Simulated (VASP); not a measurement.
## Al2O3: single point with RPBE+D3(BJ)

The system is Al2O3.

```
Al O
1.0
     2.82356    0.00000    0.00000
    -1.41178    2.44527    0.00000
     0.00000    0.00000    7.15717
Al O
2 3
Direct
  0.00000 0.00000 0.80988
  0.00000 0.00000 0.19012
  0.33333 0.66667 0.71108
  0.66667 0.33333 0.00000
  0.33333 0.66667 0.28892
```

| Quantity | Value |
| --- | --- |
| Program | VASP 6.6.1 |
| Task | single point |
| Functional | RPBE |
| Dispersion | D3(BJ) |
| Potentials or basis | VASP PAW PBE potentials, release 64 (Al, O_h) |
| Cutoff | 1340 eV |
| k mesh | 11 × 11 × 3 |
| Occupations | fermi-dirac, width 0.05 eV |
| Spin | no spin polarisation |
| Dipole correction | no |
| Further INCAR settings | ALGO = Normal; EDIFF = 1e-06; NBANDS = 20 |

```
Pressure                   : -0.8 GPa
Largest force              : 0.044 eV/Å
Band gap on the k mesh     : 4.86 eV (least direct gap 4.98 eV)
Dispersion energy per atom : -0.879 eV
```

Forces in eV/Å, atoms in the order of the input:
```
Al   0.000  0.000 -0.036
Al   0.000  0.000  0.036
O    0.000  0.000  0.044
O    0.000  0.000  0.000
O    0.000  0.000 -0.044
```

Stress tensor (GPa, compression positive):
```
-0.85  0.00  0.00
 0.00 -0.85  0.00
 0.00  0.00 -0.65
```

Levels at points of the mesh, in eV from the valence-band top:
| k point | band 8 | band 9 | band 10 | band 11 | band 12 | band 13 | band 14 | band 15 | band 16 | band 17 |
| --- | --- | --- | --- | --- | --- | --- | --- | --- | --- | --- |
| (0.00, 0.00, 0.00) | -1.22 | -1.22 | -0.91 | -0.91 | -0.12 | 4.86 | 7.95 | 9.04 | 12.65 | 14.14 |

Run time: 2.9 min on 1 thread of Intel(R) Xeon(R) Platinum 8375C CPU @ 2.90GHz (Ice Lake), on a shared host, peak memory 0.38 GiB.

Caveat: the PAW data sets were made with another functional, which shifts forces and pressure a little. A k mesh can miss the band edges.
